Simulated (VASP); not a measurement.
Set up this calculation in VASP 6.6.1, as the native input.

* Task: single point
* Functional: PBE
* Dispersion: D3(BJ)
* Potentials or basis: VASP PAW PBE potentials, release 64 (Zn, Se)
* Cutoff: 400 eV
* k mesh: 9 × 9 × 1
* Occupations: gaussian, width 0.02 eV
* Spin: no spin polarisation
* Dipole correction: yes
* Further INCAR settings: ALGO = Normal; EDIFF = 1e-06; NBANDS = 16; NELMDL = -8

The structure of ZnSe lies in POSCAR:

```
ZnSe
1.0
    3.8760000000      0.0000000000      0.0000000000
   -1.9380000000      3.3567144651      0.0000000000
    0.0000000000      0.0000000000     28.0000000000
Zn Se
1 1
Direct
    0.3333333333      0.6666666667      0.5000000000
    0.6666666667      0.3333333333      0.5000000000
```

These files were run (other wordings do the same):

INCAR

```
SYSTEM = ZnSe
  PREC = Accurate
  ENCUT = 400
  EDIFF = 1E-6
  ISMEAR = 0
  SIGMA = 0.02
  LREAL = .FALSE.
  LASPH = .TRUE.
  NELM = 120
  ALGO = Normal
  ISIF = 2
  LWAVE = .FALSE.
  LCHARG = .FALSE.
  LDIPOL = .TRUE.
  IDIPOL = 3
  DIPOL = 0.5 0.5 0.500
  GGA = PE
  IVDW = 12
  NBANDS = 16
  GGA_COMPAT = .FALSE.
  NELMDL = -8
```

KPOINTS

```
regular mesh
0
G
  9 9 1
  0 0 0
```

Potentials or basis: VASP PAW PBE potentials, release 64 (Zn, Se).

The run is started by

```bash
$ cat potpaw_PBE.64/Zn/POTCAR potpaw_PBE.64/Se/POTCAR > POTCAR
$ mpirun -np 1 vasp_std > vasp.out
```

It gave:

```
Band gap on the k mesh     : 2.41 eV
Dispersion energy per atom : -0.152 eV
```

Run time: 110 s on 1 thread of Intel(R) Xeon(R) Processor (Emerald Rapids), with other jobs on the host, peak memory 0.38 GiB.
